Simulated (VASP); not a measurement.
# CuSi16 (a cell with a defect) in VASP: single point with PBE

Aim: the single point of CuSi16 (a cell with a defect) with PBE.

Program: VASP 6.6.1. These are calculated values, not measurements. Logs are shortened: lines on timing, memory, paths and dates and some standing lists are left out, and cuts for length are marked.

## Step 1: The cell of the first run

The cell holds a defect, 17 atoms: a = 7.679 Å, b = 7.679 Å, c = 7.679 Å, α = 60.00°, β = 60.00°, γ = 60.00°.

## Step 2: Single point, PBE

The input, INCAR:

```
SYSTEM = CuSi16
  ALGO = Normal
  EDIFF = 1E-6
  ENCUT = 520
  GGA = PE
  GGA_COMPAT = .False.
  ISIF = 2
  ISMEAR = 0
  LASPH = .True.
  LCHARG = .False.
  LREAL = .False.
  LWAVE = .False.
  NBANDS = 52
  NELECT = 74.0
  NELM = 120
  PREC = Accurate
  SIGMA = 0.02
```

The input, KPOINTS:

```
k-points
0
Gamma
  2 2 2
  0 0 0
```

The input, POSCAR:

```
CuSi16
1.0
    0.0000000000      5.4300000000      5.4300000000
    5.4300000000      0.0000000000      5.4300000000
    5.4300000000      5.4300000000      0.0000000000
Si Cu
16 1
Direct
    0.0001043278      0.0009236648     -0.0113693370
    0.1269817680      0.1270471455      0.1094011050
    0.0035333333      0.0035047882      0.4807151013
    0.1236754144      0.1230873849      0.6156350829
   -0.0023924494      0.4993289134     -0.0061252302
    0.1127566298      0.6282785451      0.1242146409
   -0.0093368324      0.5031832413      0.4987511971
    0.1286743094      0.6317995396      0.6216503683
    0.4992341621     -0.0021345304     -0.0062641805
    0.6274602210      0.1138543278      0.1239589319
    0.5036566298     -0.0101418969      0.4985218232
    0.6318547882      0.1281488950      0.6215328729
    0.4871786372      0.4883348066      0.0293421731
    0.6250655617      0.6253134438      0.1352865562
    0.5108028545      0.5104188766      0.5108420810
    0.6229192449      0.6220859116      0.6585982505
    0.3634161142      0.3628430018      0.4343247698
```

Potentials or basis: VASP PAW PBE potentials, release 64 (Si, Cu).

Command:

```bash
cat potpaw_PBE.64/Si/POTCAR potpaw_PBE.64/Cu/POTCAR > POTCAR
mpirun -np 1 vasp_std > vasp.out
```

OUTCAR:

```text
SYSTEM = CuSi16
   EDIFF = 1E-6
   ENCUT = 520
   GGA = PE
   ISIF = 2
   ISMEAR = 0
   LASPH = .True.
   LREAL = .False.
   NELECT = 74.0
   NELM = 120
   PREC = Accurate

 ion  position               nearest neighbor table
   1  0.000  0.001  0.989-  10 2.34   6 2.34   4 2.34   2 2.34
   2  0.127  0.127  0.109-   3 2.33   9 2.33   5 2.33   1 2.34
   3  0.004  0.004  0.481-   2 2.33  12 2.33   8 2.33   4 2.35
   4  0.124  0.123  0.616-   1 2.34   3 2.35  11 2.38   7 2.38  17 2.64
   5  0.998  0.499  0.994-   2 2.33   8 2.34  14 2.34   6 2.35
   6  0.113  0.628  0.124-   1 2.34   7 2.35   5 2.35  13 2.36
   7  0.991  0.503  0.499-  16 2.32   6 2.35  17 2.37   4 2.38   8 2.44
   8  0.129  0.632  0.622-   3 2.33   5 2.34  15 2.40   7 2.44  17 2.50
   9  0.499  0.998  0.994-   2 2.33  12 2.34  14 2.34  10 2.35
  10  0.627  0.114  0.124-   1 2.34   9 2.35  11 2.35  13 2.36
  11  0.504  0.990  0.499-  16 2.32  10 2.35  17 2.38   4 2.38  12 2.44
  12  0.632  0.128  0.622-   3 2.33   9 2.34  15 2.40  11 2.44  17 2.49
  13  0.487  0.488  0.029-  16 2.33   6 2.36  10 2.36  14 2.39  17 2.54
  14  0.625  0.625  0.135-   5 2.34   9 2.34  15 2.36  13 2.39  17 2.86
  15  0.511  0.510  0.511-  16 2.33  17 2.35  14 2.36   8 2.40  12 2.40
  16  0.623  0.622  0.659-   7 2.32  11 2.32  13 2.33  15 2.33
  17  0.363  0.363  0.434-  15 2.35   7 2.37  11 2.38  12 2.49   8 2.50  13 2.54   4 2.64  14 2.86

  LATTYP: Found a face centered cubic cell.
 ALAT       =    10.8600000000

  Lattice vectors:

 A1 = (   0.0000000000,   5.4300000000,   5.4300000000)
 A2 = (   5.4300000000,   0.0000000000,   5.4300000000)
 A3 = (   5.4300000000,   5.4300000000,   0.0000000000)

Analysis of symmetry for initial positions (statically):
=====================================================================
 Subroutine PRICEL returns:
 Original cell was already a primitive cell.

 Routine SETGRP: Setting up the symmetry group for a
 face centered cubic supercell.

 Subroutine GETGRP returns: Found  1 space group operations
 (whereof  1 operations were pure point group operations)
 out of a pool of 48 trial point group operations.

The static configuration has the point symmetry C_1 .

Analysis of symmetry for dynamics (positions and initial velocities):
=====================================================================
 Subroutine PRICEL returns:
 Original cell was already a primitive cell.

 Routine SETGRP: Setting up the symmetry group for a
 face centered cubic supercell.

 Subroutine GETGRP returns: Found  1 space group operations
 (whereof  1 operations were pure point group operations)
 out of a pool of 48 trial point group operations.

The dynamic configuration has the point symmetry C_1 .

 Subroutine INISYM returns: Found  1 space group operations
 (whereof  1 operations are pure point group operations),
 and found     1 'primitive' translations

----------------------------------------------------------------------------------------

                                     Primitive cell

  volume of cell :     320.2060

  direct lattice vectors                    reciprocal lattice vectors
     0.000000000  5.430000000  5.430000000    -0.092081031  0.092081031  0.092081031
     5.430000000  0.000000000  5.430000000     0.092081031 -0.092081031  0.092081031
     5.430000000  5.430000000  0.000000000     0.092081031  0.092081031 -0.092081031

  length of vectors
     7.679179644  7.679179644  7.679179644     0.159489025  0.159489025  0.159489025

  position of ions in fractional coordinates (direct lattice)
     0.000104328  0.000923665  0.988630663
     0.126981768  0.127047146  0.109401105
     0.003533333  0.003504788  0.480715101
     0.123675414  0.123087385  0.615635083
     0.997607551  0.499328913  0.993874770
     0.112756630  0.628278545  0.124214641
[... 9 lines left out ...]
     0.622919245  0.622085912  0.658598250
     0.363416114  0.362843002  0.434324770

  ion indices of the primitive-cell ions
   primitive index   ion index
                 1           1
                 2           2
                 3           3
                 4           4
                 5           5
                 6           6
[... 9 lines left out ...]
                16          16
                17          17

----------------------------------------------------------------------------------------

 KPOINTS: k-points

Automatic generation of k-mesh.
 Grid dimensions read from file:
 generate k-points for:    2    2    2

 Generating k-lattice:

  Cartesian coordinates                     Fractional coordinates (reciprocal lattice)
    -0.046040516  0.046040516  0.046040516     0.500000000  0.000000000  0.000000000
     0.046040516 -0.046040516  0.046040516     0.000000000  0.500000000  0.000000000
     0.046040516  0.046040516 -0.046040516     0.000000000  0.000000000  0.500000000

  Length of vectors
     0.079744512  0.079744512  0.079744512

  Shift w.r.t. Gamma in fractional coordinates (k-lattice)
     0.000000000  0.000000000  0.000000000

 Subroutine IBZKPT returns following result:
 ===========================================

 Found      8 irreducible k-points:

 Following reciprocal coordinates:
            Coordinates               Weight
  0.000000  0.000000  0.000000      1.000000
  0.500000  0.000000  0.000000      1.000000
  0.000000  0.500000  0.000000      1.000000
  0.000000  0.000000  0.500000      1.000000
  0.500000  0.500000  0.500000      1.000000
  0.500000  0.500000  0.000000      1.000000
  0.000000  0.500000  0.500000      1.000000
  0.500000  0.000000  0.500000      1.000000
   k-points           NKPTS =      8   k-points in BZ     NKDIM =      8   number of bands    NBANDS=     52
   number of dos      NEDOS =    301   number of ions     NIONS =     17
   total plane-waves  NPLWV = 216000
   dimension x,y,z NGX =    60 NGY =   60 NGZ =   60
   dimension x,y,z NGXF=   120 NGYF=  120 NGZF=  120
   ions per type =              16   1
   NGX,Y,Z   is equivalent  to a cutoff of  12.99, 12.99, 12.99 a.u.
   NGXF,Y,Z  is equivalent  to a cutoff of  25.98, 25.98, 25.98 a.u.
 SYSTEM =  CuSi16
   PREC   = accura    normal or accurate (medium, high low for compatibility)
   ISTART =      0    job   : 0-new  1-cont  2-samecut
   ICHARG =      2    charge: 1-file 2-atom 10-const
   ISPIN  =      1    spin polarized calculation?
   LNONCOLLINEAR =      F non collinear calculations
   LSORBIT =      F    spin-orbit coupling
   LASPH  =      T    aspherical Exc in radial PAW
   ENCUT  =  520.0 eV  38.22 Ry    6.18 a.u.  14.28 14.28 14.28*2*pi/ulx,y,z
   NELM   =    120;   NELMIN=  2; NELMDL= -5     # of ELM steps
   EDIFF  = 0.1E-05   stopping-criterion for ELM
   LREAL  =      F    real-space projection
   EDIFFG = 0.1E-04   stopping-criterion for IOM
   NSW    =      0    number of steps for IOM
   IBRION =     -1    ionic relax: 0-MD 1-quasi-New 2-CG
   NFREE  =      0    steps in history (QN), initial steepest desc. (CG)
   ISIF   =      2    stress and relaxation
   ISYM   =      2    0-nonsym 1-usesym 2-fastsym
   POTIM  = 0.5000    time-step for ionic-motion
   TEBEG  =    0.0;   TEEND  =   0.0 temperature during run
   PSTRESS=    0.0 pullay stress
   NELECT =      74.0000    total number of electrons
   NUPDOWN=      -1.0000    fix difference up-down
   EMIN   =  10.00;   EMAX   =-10.00  energy-range for DOS
   EFERMI =   0.00;   METHOD = LEGACY
   ISMEAR =     0;   SIGMA  =   0.02  broadening in eV -4-tet -1-fermi 0-gaus
   EFERMI_NEDOS =   21; number of points for ismear=-14 and -15
   IALGO  =     38    algorithm
   IMIX   =      4    mixing-type and parameters
     AMIX     =   0.40;   BMIX     =  1.00
     AMIX_MAG =   1.60;   BMIX_MAG =  1.00
  volume/ion in A,a.u.               =      18.84       127.11
  Fermi-wavevector in a.u.,A,eV,Ry     =   1.004636  1.898488 13.732283  1.009294
  Thomas-Fermi vector in A             =   2.137265
   LORBIT       =      0    0 simple, 1 ext, 2 COOP (PROOUT), +10 PAW based schemes
   GGA     = PE    functional components
   LHFCALC =     F    Hartree Fock is set to
   AEXX    =    0.0000 exact exchange contribution
   IVDW    =     0    specifies the selected vdW correction
   LEPSILON=     F    determine dielectric tensor
   LRPA    =     F    only Hartree local field effects (RPA)
 non-spin polarized calculation
 Gauss-broadening in eV      SIGMA  =   0.02
  energy-cutoff  :      520.00
  volume of cell :      320.21
 maximum number of plane-waves:      8646
 NGX is ok and might be reduce to    60

 number of electron      73.9999999 magnetization

 Free energy of the ion-electron system (eV)
  ---------------------------------------------------
  ext. energy  EPLUGINS =         0.00000000
  ---------------------------------------------------
  free energy    TOTEN  =       -94.21188000 eV

  energy without entropy =      -94.21188000  energy(sigma->0) =      -94.21188000

 E-fermi :   6.3845     XC(G=0):  -9.6095

 val. band max:        6.2790183747   @ k =   0.0000   0.0000   0.0000
 cond. band min:       6.4998653863   @ k =   0.0000   0.0000   0.0000
 fundamental gap:      0.2208470116
 Fermi energy:         6.3844564407

 k-point     1 :       0.0000    0.0000    0.0000
  band No.  band energies     occupation
      1      -5.8938      2.00000
      2      -3.5297      2.00000
      3      -3.5147      2.00000
      4      -3.4823      2.00000
      5      -3.4658      2.00000
      6      -2.0289      2.00000
[... 41 lines left out ...]
     48       8.4709      0.00000
     49       8.6331      0.00000

 k-point     2 :       0.5000    0.0000    0.0000
  band No.  band energies     occupation
      1      -5.2076      2.00000
      2      -4.9521      2.00000
      3      -3.2971      2.00000
      4      -3.2615      2.00000
      5      -3.1574      2.00000
      6      -3.0378      2.00000
[... 41 lines left out ...]
     48       9.8086      0.00000
     49       9.9700      0.00000

 k-point     3 :       0.0000    0.5000    0.0000
  band No.  band energies     occupation
      1      -5.2073      2.00000
      2      -4.9526      2.00000
      3      -3.2971      2.00000
      4      -3.2615      2.00000
      5      -3.1569      2.00000
      6      -3.0378      2.00000
[... 41 lines left out ...]
     48       9.8093      0.00000
     49       9.9717      0.00000

 k-point     4 :       0.0000    0.0000    0.5000
  band No.  band energies     occupation
      1      -5.2473      2.00000
      2      -4.9073      2.00000
      3      -3.2613      2.00000
      4      -3.2483      2.00000
      5      -3.1909      2.00000
      6      -3.0514      2.00000
[... 41 lines left out ...]
     48       9.8027      0.00000
     49       9.8538      0.00000

 k-point     5 :       0.5000    0.5000    0.5000
  band No.  band energies     occupation
      1      -5.1910      2.00000
      2      -4.9781      2.00000
      3      -3.3160      2.00000
      4      -3.2105      2.00000
      5      -3.1555      2.00000
      6      -3.0356      2.00000
[... 41 lines left out ...]
     48       9.7662      0.00000
     49       9.8747      0.00000

 k-point     6 :       0.5000    0.5000    0.0000
  band No.  band energies     occupation
      1      -4.9257      2.00000
      2      -4.7256      2.00000
      3      -3.8747      2.00000
      4      -3.7662      2.00000
      5      -3.7571      2.00000
      6      -3.7300      2.00000
[... 41 lines left out ...]
     48      10.4718      0.00000
     49      10.5247      0.00000

 k-point     7 :       0.0000    0.5000    0.5000
  band No.  band energies     occupation
      1      -4.9329      2.00000
      2      -4.7163      2.00000
      3      -3.8731      2.00000
      4      -3.7768      2.00000
      5      -3.7449      2.00000
      6      -3.7372      2.00000
[... 41 lines left out ...]
     48      10.4851      0.00000
     49      10.5114      0.00000

 k-point     8 :       0.5000    0.0000    0.5000
  band No.  band energies     occupation
      1      -4.9331      2.00000
      2      -4.7161      2.00000
      3      -3.8733      2.00000
      4      -3.7769      2.00000
      5      -3.7447      2.00000
      6      -3.7373      2.00000
[... 41 lines left out ...]
     48      10.4854      0.00000
     49      10.5117      0.00000
 [bands above 49 left out]

------------------------ aborting loop because EDIFF is reached ----------------------------------------

  FORCE on cell =-STRESS in cart. coord.  units (eV):
  Direction    XX          YY          ZZ          XY          YZ          ZX
  --------------------------------------------------------------------------------------
  -------------------------------------------------------------------------------------
  Total       -1.6010166     -1.5663972     -2.2107427     -0.5446277      0.0984298      0.0834095
  in kB       -8.0108191     -7.8375981    -11.0616343     -2.7250896      0.4925018      0.4173463
  external PRESSURE =      -8.9700172 kB  Pullay stress =       0.0000000 kB

 VOLUME and BASIS-vectors are now :
 -----------------------------------------------------------------------------
  energy-cutoff  :      520.00
  volume of cell :      320.21
      direct lattice vectors                 reciprocal lattice vectors
     0.000000000  5.430000000  5.430000000    -0.092081031  0.092081031  0.092081031
     5.430000000  0.000000000  5.430000000     0.092081031 -0.092081031  0.092081031
     5.430000000  5.430000000  0.000000000     0.092081031  0.092081031 -0.092081031

 POSITION                                       TOTAL-FORCE (eV/Angst)
 -----------------------------------------------------------------------------------
      5.37328      5.36883      0.00558         0.008919      0.013053     -0.004151
      1.28391      1.28356      1.37938         0.003245     -0.000872      0.013721
      2.62931      2.62947      0.03822        -0.001437      0.002962      0.004689
      4.01126      4.01446      1.33992         0.008057      0.002469     -0.016450
      8.10810     10.81375      8.12836         0.015559     -0.000632      0.003519
      4.08604      1.28675      4.02382        -0.005310      0.011900      0.009431
[... 9 lines left out ...]
      6.95412      6.95864      6.76038        -0.019670     -0.026473      0.013543
      4.32862      4.33173      3.94359         0.018259      0.022620     -0.027772
 -----------------------------------------------------------------------------------
    total drift:                               -0.000426     -0.000463      0.000340

  FREE ENERGIE OF THE ION-ELECTRON SYSTEM (eV)
  ---------------------------------------------------
  free  energy   TOTEN  =       -94.2118799990 eV

  energy  without entropy=      -94.2118799990  energy(sigma->0) =      -94.21188000
```

Wall time 4.3 min (1 thread of Intel Xeon 8481C, shared host); peak memory 0.54 GiB.

What came out:

```yaml
Free_energy: -94.2119 eV
Largest_force: 0.046 eV/Å
```

Forces in eV/Å, atoms in the order of the input:
```
Si   0.009  0.013 -0.004
Si   0.003 -0.001  0.014
Si  -0.001  0.003  0.005
Si   0.008  0.002 -0.016
Si   0.016 -0.001  0.004
Si  -0.005  0.012  0.009
Si   0.003 -0.002 -0.003
Si   0.010 -0.005 -0.004
Si   0.000  0.016  0.000
Si   0.007  0.000  0.006
Si   0.007  0.001  0.001
Si   0.000  0.015  0.001
Si  -0.031 -0.024  0.023
Si  -0.015 -0.015 -0.013
Si  -0.010 -0.010 -0.007
Si  -0.020 -0.026  0.014
Cu   0.018  0.023 -0.028
```

Levels at points of the mesh, in eV from the Fermi level:
| k point | band 33 | band 34 | band 35 | band 36 | band 37 | band 38 | band 39 | band 40 | band 41 | band 42 |
| --- | --- | --- | --- | --- | --- | --- | --- | --- | --- | --- |
| (0.00, 0.00, 0.00) | -0.99 | -0.92 | -0.64 | -0.18 | -0.11 | 0.12 | 0.51 | 0.60 | 0.63 | 0.67 |
| (0.50, 0.00, 0.00) | -1.98 | -0.91 | -0.85 | -0.83 | -0.70 | 0.56 | 1.13 | 1.30 | 1.32 | 1.44 |
| (0.00, 0.50, 0.00) | -1.98 | -0.91 | -0.85 | -0.83 | -0.70 | 0.57 | 1.14 | 1.30 | 1.32 | 1.44 |
| (0.00, 0.00, 0.50) | -2.05 | -0.89 | -0.86 | -0.69 | -0.53 | 0.54 | 1.02 | 1.31 | 1.37 | 1.56 |
| (0.50, 0.50, 0.50) | -2.01 | -0.93 | -0.88 | -0.79 | -0.77 | 0.47 | 1.22 | 1.30 | 1.35 | 1.43 |
| (0.50, 0.50, 0.00) | -1.86 | -1.49 | -1.48 | -1.40 | -1.04 | 0.69 | 1.03 | 1.99 | 2.06 | 2.17 |
| (0.00, 0.50, 0.50) | -1.81 | -1.53 | -1.43 | -1.41 | -1.00 | 0.66 | 1.04 | 1.99 | 2.07 | 2.15 |
| (0.50, 0.00, 0.50) | -1.81 | -1.53 | -1.43 | -1.41 | -1.00 | 0.66 | 1.04 | 1.98 | 2.07 | 2.15 |

Caveat: the k points lie up to 0.50 Å⁻¹ apart; the cell carries a net charge on a neutralising background, which shifts energy and pressure; the cell is charged against a uniform background, so pressure and absolute levels hang on convention.
